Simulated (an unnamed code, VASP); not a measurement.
One calculation of FeCo3, two programs

```
CELL_PARAMETERS angstrom
2.47504 0.00000 0.00000
-1.23752 2.14345 0.00000
0.00000 0.00000 8.05219
ATOMIC_POSITIONS crystal
Fe 0.66667 0.33333 0.00000
Co 0.33333 0.66667 0.75000
Co 0.33333 0.66667 0.25000
Co 0.66667 0.33333 0.50000
```

Alike in both runs: task relaxation of cell and atoms; functional PBE; k mesh 6 × 6 × 2; occupations gaussian, width 0.1 eV; collinear spin.

|  | VASP | unnamed code |
| --- | --- | --- |
| version | VASP 6.6.1 | unnamed code |
| potentials or method | VASP PAW PBE potentials, release 64 (Fe, Co), cutoff 600 eV | scalar-relativistic, plane waves, PAW |
| valence electrons in the cell | 35 | 67 |

|  | VASP | unnamed code | unnamed code less VASP |
| --- | --- | --- | --- |
| gap on the k mesh at the Fermi level, each at its own relaxed structure (eV) | none | none | - |
| net moment per atom (μB) | 1.78 | 1.79 | +0.009 |
| size of the moment on the site where the two differ most (μB) | 1.61 | 1.69 | +0.076 |
| relaxed volume (Å³/atom) | 11.01 | 11.05 | +0.033 |
| relaxed cell length with the largest relative difference (Å) | 2.488 | 2.491 | +0.0032 |

Site moments also hang on the region over which each program counts them. A gap of «none» marks a metal or a gap that the smearing closes. VASP's potentials hold 35 valence electrons a cell and the unnamed code's 67, so a difference there can come from the potentials and not from the codes.

The k mesh is coarse, so the values compare programs but aren't converged.

Run times:

|  | VASP | unnamed code |
| --- | --- | --- |
| wall time | not given | 5.5 s |
| run on | 1 core | 4 threads |
| processor | AMD EPYC 7R13 (Zen 3) | Intel Xeon 6975P-C (Granite Rapids) |
| launch command | `mpirun -np 1 vasp_std > vasp.out` | `dft run input.yaml --threads 4 --pin off --max-ram 8192MiB --backend cpu --events-out ev --progress --plain --runs-dir out` |

Each time is that of a single run on a shared host, so it is rough. The unnamed code's time covers its whole relaxation, of 5 steps. The unnamed code was a development build. These times show the scale of the cost.
